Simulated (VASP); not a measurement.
## Te: electric field gradients with LDA

Te:

```
CELL_PARAMETERS angstrom
4.45800 0.00000 0.00000
-2.22900 3.86074 0.00000
0.00000 0.00000 5.92500
ATOMIC_POSITIONS crystal
Te 0.74500 0.00000 0.33333
Te 0.00000 0.74500 0.66667
Te 0.25500 0.25500 0.00000
```

```
Program                : VASP 6.6.1
Task                   : electric field gradients
Functional             : LDA
Potentials or basis    : VASP PAW LDA potentials, release 64 (Te)
Cutoff                 : 520 eV
k mesh                 : 9 × 9 × 6
Occupations            : fermi-dirac, width 0.08 eV
Spin                   : no spin polarisation
Dipole correction      : no
Further INCAR settings : ALGO = Normal; EDIFF = 1e-08; NBANDS = 16
```

```yaml
Pressure: -0.2 GPa
Largest_force: 0.522 eV/Å
Band_gap_on_the_k_mesh: 0.08 eV
Largest_electric_field_gradient_by_atom: Te -556.4 V/Å²
```

Forces in eV/Å, atoms in the order of the input:
```
Te  -0.522  0.000  0.000
Te   0.261 -0.452  0.000
Te   0.261  0.452  0.000
```

Stress tensor (GPa, compression positive):
```
-0.40  0.00  0.00
 0.00 -0.40  0.00
 0.00  0.00  0.31
```

Levels at points of the mesh, in eV from the valence-band top:
| k point | band 6 | band 7 | band 8 | band 9 | band 10 | band 11 | band 12 | band 13 |
| --- | --- | --- | --- | --- | --- | --- | --- | --- |
| (0.00, 0.00, 0.00) | -2.87 | -1.63 | -1.63 | -0.60 | 1.06 | 1.06 | 1.74 | 4.83 |
| (0.00, 0.00, 0.50) | -2.66 | -1.34 | -1.09 | -1.09 | 0.61 | 0.72 | 0.72 | 4.00 |

Electric field gradients, principal values (V/Å²):
| atom | least | middle | greatest (by size) |
| --- | --- | --- | --- |
| 1 Te | 177.289 | 379.146 | -556.435 |
| 2 Te | 177.289 | 379.146 | -556.435 |
| 3 Te | 177.289 | 379.146 | -556.435 |

Wall time 90 s on 1 thread of AMD EPYC 7R13 Processor (Zen 3), with other jobs on the host, peak memory 0.2 GiB.

Caveat: the smearing spreads over this small gap; without QUAD_EFG the Cq values of the log hold for a quadrupole moment of 1 mb, not for the nuclei; spin-orbit coupling is left out, which moves the levels of the heavy elements. A k mesh can miss the band edges.
